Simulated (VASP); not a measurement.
# Ti (Fd-3m) in VASP: a series of runs, part 2 of 2

VASP 6.6.1. The steps go on from the part before.

**4. Single point, PBEsol**

This run uses another cell than the first one, of 15.11 Å³/atom.

Contents of INCAR:

```
SYSTEM = Ti
PREC = Accurate
ENCUT = 500
EDIFF = 1E-6
ISMEAR = 1
SIGMA = 0.1
LREAL = .FALSE.
LASPH = .TRUE.
NELM = 120
ALGO = Normal
ISIF = 2
LWAVE = .FALSE.
LCHARG = .FALSE.
GGA = PS
NBANDS = 19
GGA_COMPAT = .FALSE.
```

Contents of KPOINTS:

```
Automatic mesh
0
G
  5 5 5
  0 0 0
```

Contents of POSCAR:

```
Ti
1.0
    0.0000000000      2.4721750100      2.4721750100
    2.4721750100      0.0000000000      2.4721750100
    2.4721750100      2.4721750100      0.0000000000
Ti
2
Direct
    0.0000000000      0.0000000000      0.0000000000
    0.2500000000      0.2500000000      0.2500000000
```

Potentials or basis: VASP PAW PBE potentials, release 64 (Ti_sv).

Started as:

```console
$ cat potpaw_PBE.64/Ti_sv/POTCAR > POTCAR
$ mpirun -np 1 vasp_std > vasp.out
```

OUTCAR:

```text
SYSTEM = Ti
   PREC = Accurate
   ENCUT = 500
   EDIFF = 1E-6
   ISMEAR = 1
   LREAL = .FALSE.
   LASPH = .TRUE.
   NELM = 120
   ISIF = 2
   GGA = PS

 ion  position               nearest neighbor table
   1  0.000  0.000  0.000-   2 2.14   2 2.14   2 2.14   2 2.14
   2  0.250  0.250  0.250-   1 2.14   1 2.14   1 2.14   1 2.14

  LATTYP: Found a face centered cubic cell.
 ALAT       =     4.9443500200

  Lattice vectors:

 A1 = (   0.0000000000,   2.4721750100,   2.4721750100)
 A2 = (   2.4721750100,   0.0000000000,   2.4721750100)
 A3 = (   2.4721750100,   2.4721750100,   0.0000000000)

Analysis of symmetry for initial positions (statically):
=====================================================================
 Subroutine PRICEL returns:
 Original cell was already a primitive cell.

 Routine SETGRP: Setting up the symmetry group for a
 face centered cubic supercell.

 Subroutine GETGRP returns: Found 48 space group operations
 (whereof 24 operations were pure point group operations)
 out of a pool of 48 trial point group operations.

The static configuration has the point symmetry T_d .
 The point group associated with its full space group is O_h .

Analysis of symmetry for dynamics (positions and initial velocities):
=====================================================================
 Subroutine PRICEL returns:
 Original cell was already a primitive cell.

 Routine SETGRP: Setting up the symmetry group for a
 face centered cubic supercell.

 Subroutine GETGRP returns: Found 48 space group operations
 (whereof 24 operations were pure point group operations)
 out of a pool of 48 trial point group operations.

The dynamic configuration has the point symmetry T_d .
 The point group associated with its full space group is O_h .

 Subroutine INISYM returns: Found 48 space group operations
 (whereof 24 operations are pure point group operations),
 and found     1 'primitive' translations

----------------------------------------------------------------------------------------

                                     Primitive cell

  volume of cell :      30.2181

  direct lattice vectors                    reciprocal lattice vectors
     0.000000000  2.472175010  2.472175010    -0.202251053  0.202251053  0.202251053
     2.472175010  0.000000000  2.472175010     0.202251053 -0.202251053  0.202251053
     2.472175010  2.472175010  0.000000000     0.202251053  0.202251053 -0.202251053

  length of vectors
     3.496183428  3.496183428  3.496183428     0.350309100  0.350309100  0.350309100

  position of ions in fractional coordinates (direct lattice)
     0.000000000  0.000000000  0.000000000
     0.250000000  0.250000000  0.250000000

  ion indices of the primitive-cell ions
   primitive index   ion index
                 1           1
                 2           2

----------------------------------------------------------------------------------------

 KPOINTS: Automatic mesh

Automatic generation of k-mesh.
 Grid dimensions read from file:
 generate k-points for:    5    5    5

 Generating k-lattice:

  Cartesian coordinates                     Fractional coordinates (reciprocal lattice)
    -0.040450211  0.040450211  0.040450211     0.200000000  0.000000000  0.000000000
     0.040450211 -0.040450211  0.040450211     0.000000000  0.200000000  0.000000000
     0.040450211  0.040450211 -0.040450211     0.000000000  0.000000000  0.200000000

  Length of vectors
     0.070061820  0.070061820  0.070061820

  Shift w.r.t. Gamma in fractional coordinates (k-lattice)
     0.000000000  0.000000000  0.000000000

 Subroutine IBZKPT returns following result:
 ===========================================

 Found     10 irreducible k-points:

 Following reciprocal coordinates:
            Coordinates               Weight
  0.000000  0.000000  0.000000      1.000000
  0.200000  0.000000  0.000000      8.000000
  0.400000  0.000000  0.000000      8.000000
  0.200000  0.200000  0.000000      6.000000
  0.400000  0.200000  0.000000     24.000000
 -0.400000  0.200000  0.000000     24.000000
 -0.200000  0.200000  0.000000     12.000000
  0.400000  0.400000  0.000000      6.000000
 -0.400000  0.400000  0.000000     12.000000
 -0.400000  0.400000  0.200000     24.000000
   k-points           NKPTS =     10   k-points in BZ     NKDIM =     10   number of bands    NBANDS=     19
   number of dos      NEDOS =    301   number of ions     NIONS =      2
   total plane-waves  NPLWV =  21952
   dimension x,y,z NGX =    28 NGY =   28 NGZ =   28
   dimension x,y,z NGXF=    56 NGYF=   56 NGZF=   56
   ions per type =               2
   NGX,Y,Z   is equivalent  to a cutoff of  13.31, 13.31, 13.31 a.u.
   NGXF,Y,Z  is equivalent  to a cutoff of  26.63, 26.63, 26.63 a.u.
 SYSTEM =  Ti
   PREC   = accura    normal or accurate (medium, high low for compatibility)
   ISTART =      0    job   : 0-new  1-cont  2-samecut
   ICHARG =      2    charge: 1-file 2-atom 10-const
   ISPIN  =      1    spin polarized calculation?
   LNONCOLLINEAR =      F non collinear calculations
   LSORBIT =      F    spin-orbit coupling
   LASPH  =      T    aspherical Exc in radial PAW
   ENCUT  =  500.0 eV  36.75 Ry    6.06 a.u.   6.37  6.37  6.37*2*pi/ulx,y,z
   NELM   =    120;   NELMIN=  2; NELMDL= -5     # of ELM steps
   EDIFF  = 0.1E-05   stopping-criterion for ELM
   LREAL  =      F    real-space projection
   EDIFFG = 0.1E-04   stopping-criterion for IOM
   NSW    =      0    number of steps for IOM
   IBRION =     -1    ionic relax: 0-MD 1-quasi-New 2-CG
   NFREE  =      0    steps in history (QN), initial steepest desc. (CG)
   ISIF   =      2    stress and relaxation
   ISYM   =      2    0-nonsym 1-usesym 2-fastsym
   POTIM  = 0.5000    time-step for ionic-motion
   TEBEG  =    0.0;   TEEND  =   0.0 temperature during run
   PSTRESS=    0.0 pullay stress
   NELECT =      24.0000    total number of electrons
   NUPDOWN=      -1.0000    fix difference up-down
   EMIN   =  10.00;   EMAX   =-10.00  energy-range for DOS
   EFERMI =   0.00;   METHOD = LEGACY
   ISMEAR =     1;   SIGMA  =   0.10  broadening in eV -4-tet -1-fermi 0-gaus
   EFERMI_NEDOS =   21; number of points for ismear=-14 and -15
   IALGO  =     38    algorithm
   IMIX   =      4    mixing-type and parameters
     AMIX     =   0.40;   BMIX     =  1.00
     AMIX_MAG =   1.60;   BMIX_MAG =  1.00
  volume/ion in A,a.u.               =      15.11       101.96
  Fermi-wavevector in a.u.,A,eV,Ry     =   1.516082  2.864980 31.273055  2.298505
  Thomas-Fermi vector in A             =   2.625519
   LORBIT       =      0    0 simple, 1 ext, 2 COOP (PROOUT), +10 PAW based schemes
   GGA     = PS    functional components
   LHFCALC =     F    Hartree Fock is set to
   AEXX    =    0.0000 exact exchange contribution
   IVDW    =     0    specifies the selected vdW correction
   LEPSILON=     F    determine dielectric tensor
   LRPA    =     F    only Hartree local field effects (RPA)
 non-spin polarized calculation
 Methfessel and Paxton  Order N= 1 SIGMA  =   0.10
  energy-cutoff  :      500.00
  volume of cell :       30.22
 maximum number of plane-waves:       785
 NGX is ok and might be reduce to    28

 number of electron      24.0000005 magnetization

 Free energy of the ion-electron system (eV)
  ---------------------------------------------------
  ext. energy  EPLUGINS =         0.00000000
  ---------------------------------------------------
  free energy    TOTEN  =       -11.36573761 eV

  energy without entropy =      -11.36201699  energy(sigma->0) =      -11.36449741

 E-fermi :   9.3691     XC(G=0): -12.0042

 val. band max:        9.3651064237   @ k =   0.2000   0.2000   0.0000
 cond. band min:       9.6849399447   @ k =  -0.2000   0.2000   0.0000
 fundamental gap:      0.3198335210
 Fermi energy:         9.3691412384

 k-point     1 :       0.0000    0.0000    0.0000
  band No.  band energies     occupation
      1     -47.3096      2.00000
      2     -45.4853      2.00000
      3     -23.9160      2.00000
      4     -23.9160      2.00000
      5     -23.9160      2.00000
      6     -22.0319      2.00000
[... 11 lines left out ...]
     18      15.3747      0.00000
     19      15.3747      0.00000
[... 177 lines left out ...]
 k-point    10 :      -0.4000    0.4000    0.2000
  band No.  band energies     occupation
      1     -46.6586      2.00000
      2     -46.2050      2.00000
      3     -24.5030      2.00000
      4     -24.3883      2.00000
      5     -23.2675      2.00000
      6     -22.6076      2.00000
[... 11 lines left out ...]
     18      14.1652      0.00000
     19      15.4545      0.00000

------------------------ aborting loop because EDIFF is reached ----------------------------------------

  FORCE on cell =-STRESS in cart. coord.  units (eV):
  Direction    XX          YY          ZZ          XY          YZ          ZX
  --------------------------------------------------------------------------------------
  -------------------------------------------------------------------------------------
  Total        4.2326912      4.2326912      4.2326912      0.0000000      0.0000000     -0.0000000
  in kB      224.4189540    224.4189540    224.4189540      0.0000000      0.0000000     -0.0000000
  external PRESSURE =     224.4189540 kB  Pullay stress =       0.0000000 kB

 VOLUME and BASIS-vectors are now :
 -----------------------------------------------------------------------------
  energy-cutoff  :      500.00
  volume of cell :       30.22
      direct lattice vectors                 reciprocal lattice vectors
     0.000000000  2.472175010  2.472175010    -0.202251053  0.202251053  0.202251053
     2.472175010  0.000000000  2.472175010     0.202251053 -0.202251053  0.202251053
     2.472175010  2.472175010  0.000000000     0.202251053  0.202251053 -0.202251053

 POSITION                                       TOTAL-FORCE (eV/Angst)
 -----------------------------------------------------------------------------------
      0.00000      0.00000      0.00000         0.000000     -0.000000      0.000000
      1.23609      1.23609      1.23609        -0.000000      0.000000     -0.000000
 -----------------------------------------------------------------------------------
    total drift:                                0.000000      0.000000      0.000000

  FREE ENERGIE OF THE ION-ELECTRON SYSTEM (eV)
  ---------------------------------------------------
  free  energy   TOTEN  =       -11.3657376135 eV

  energy  without entropy=      -11.3620169881  energy(sigma->0) =      -11.36449741
```

stdout:

```text
POSCAR found type information on POSCAR Ti
 POSCAR found :  1 types and       2 ions
 scaLAPACK will be used
 -----------------------------------------------------------------------------
|                                                                             |
|                                                                             |
|     You enforced a specific xc type in the INCAR file but a different       |
|     I HOPE YOU KNOW WHAT YOU ARE DOING!                                     |
|                                                                             |
 -----------------------------------------------------------------------------

 LDA part: xc-table for (Slater+PW92), standard interpolation
 POSCAR, INCAR and KPOINTS ok, starting setup
 FFT: planning ... GRIDC
 FFT: planning ... GRID_SOFT
 FFT: planning ... GRID
 WAVECAR not read
 entering main loop
```

Wall time 9.3 s (1 thread of Intel Xeon 8481C, shared host); peak memory 0.15 GiB.

What came out:

- Free energy: -11.3657 eV
- Pressure: 22.4 GPa
- Band gap on the k mesh: zero (bands 12 and 13 overlap by 0.74 eV)

Caveat: the k points lie up to 0.44 Å⁻¹ apart, too coarse for converged energies and pressures of a metal; the PAW data sets were made with another functional, which shifts forces and pressure a little.

**5. Summary**

```csv
task,cell,gap on the mesh (eV),pressure (GPa)
relaxation of cell and atoms,"relaxed to 5 GPa from a = 4.016 Å, angles 60.0°, 2 atoms",none,5.0
single point,"a = 3.610 Å, angles 60.0°, 2 atoms",none,10.8
single point,"a = 3.496 Å, angles 60.0°, 2 atoms",none,22.4
```

Alike in all rows: level PBEsol; potentials or basis VASP PAW PBE potentials, release 64 (Ti_sv); no spin polarisation; k mesh 5 × 5 × 5; cutoff (eV) 500; smearing methfessel-paxton 0.1 eV.

Caveats: all runs use coarse meshes; the PAW data sets were made with another functional, which shifts forces and pressure a little; the cell is relaxed towards a set pressure, so the run minimises the enthalpy, not the energy (at least some runs); the volume moved by over 15 % at a fixed basis, so the end points are rough (at least some runs).

Total energies depend on the potentials used, so only differences within one code and one set of settings carry meaning.

The gap in the log of VASP goes by the Fermi energy; the results here count the filled bands.